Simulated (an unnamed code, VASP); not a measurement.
# WSe2 in VASP and in the unnamed code

```
CELL_PARAMETERS angstrom
3.32290 0.00000 0.00000
-1.66145 2.87771 0.00000
0.00000 0.00000 12.97000
ATOMIC_POSITIONS crystal
W 0.33333 0.66667 0.25000
W 0.66667 0.33333 0.75000
Se 0.33333 0.66667 0.62100
Se 0.66667 0.33333 0.12100
Se 0.33333 0.66667 0.87900
Se 0.66667 0.33333 0.37900
```

Change from the starting cell: equal xx and yy strain of +1 %.

Alike in both runs: task single point; functional PBE; k mesh 11 × 11 × 3; occupations fermi-dirac, width 0.08 eV; no spin polarisation.

|  | VASP | unnamed code |
| --- | --- | --- |
| version | VASP 6.6.1 | unnamed code |
| potentials or method | VASP PAW PBE potentials, release 64 (W_sv, Se), cutoff 500 eV | all-electron LAPW, scalar-relativistic |

The unnamed code gave:

* pressure (GPa): 1.1
* traceless stress, the component that is largest in VASP (GPa): 1.30
* rms of the force components (eV/Å): 0.017

Question: What did VASP give for the same quantities?

Answer: Pressure (GPa): 1.4; traceless stress, the component that is largest in VASP (GPa): 1.39; rms of the force components (eV/Å): 0.002.

Atom by atom the forces differ by 0.019 eV/Å (rms over components). The unnamed code ran all-electron here, and VASP with PAW potentials.

Neither program's run includes spin-orbit coupling.

How long it took:

- unnamed code: 128 s of wall time on 2 threads of an AMD EPYC 7R43 (Zen 3), started by `dft run input.yaml --threads 2 --pin off --max-ram 6144MiB --backend cpu --events-out ev --progress --plain --runs-dir out`.

Each run was timed once on a shared host, so it is rough. A run may also have computed things that aren't shown. The unnamed code was a development build.
